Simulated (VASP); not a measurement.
# SnTe3: single point with PBE0

Crystal: SnTe3.

```xyz
4
Lattice="0.0000 3.8612 3.8612 3.8612 0.0000 3.8612 3.8612 3.8612 0.0000" Properties=species:S:1:pos:R:3 pbc="T T T"
Te    3.8612    3.8612    3.8612
Te    5.7918    5.7918    5.7918
Te    1.9306    1.9306    1.9306
Sn    0.0000    0.0000    0.0000
```

| Quantity | Value |
| --- | --- |
| Program | VASP 6.6.1 |
| Task | single point |
| Functional | PBE0 |
| Potentials or basis | VASP PAW PBE potentials, release 64 (Te, Sn_d) |
| Cutoff | 450 eV |
| k mesh | 4 × 4 × 4 |
| Occupations | fermi-dirac, width 0.05 eV |
| Spin | no spin polarisation |

```
Pressure               : -2.4 GPa
Band gap on the k mesh : zero (bands 16 and 17 overlap by 3.16 eV)
```

Levels at points of the mesh, in eV from the Fermi level:
```
           k point  band 14  band 15  band 16  band 17  band 18  band 19
(0.00, 0.00, 0.00)    -4.24    -4.24    -2.51    -2.51    -2.51     3.68
(0.50, 0.00, 0.00)    -2.72    -2.55     0.66     0.66     1.69     2.38
(0.50, 0.50, 0.00)    -1.07    -1.07    -0.37     0.44     0.44     2.79
```

It took 5.1 min on 8 MPI ranks on Intel(R) Xeon(R) Platinum 8488C (Sapphire Rapids), on a shared host, peak memory 0.26 GiB a rank.

Caveat: the PAW data sets were made with another functional, which shifts forces and pressure a little; spin-orbit coupling is left out, which moves the levels of the heavy elements.
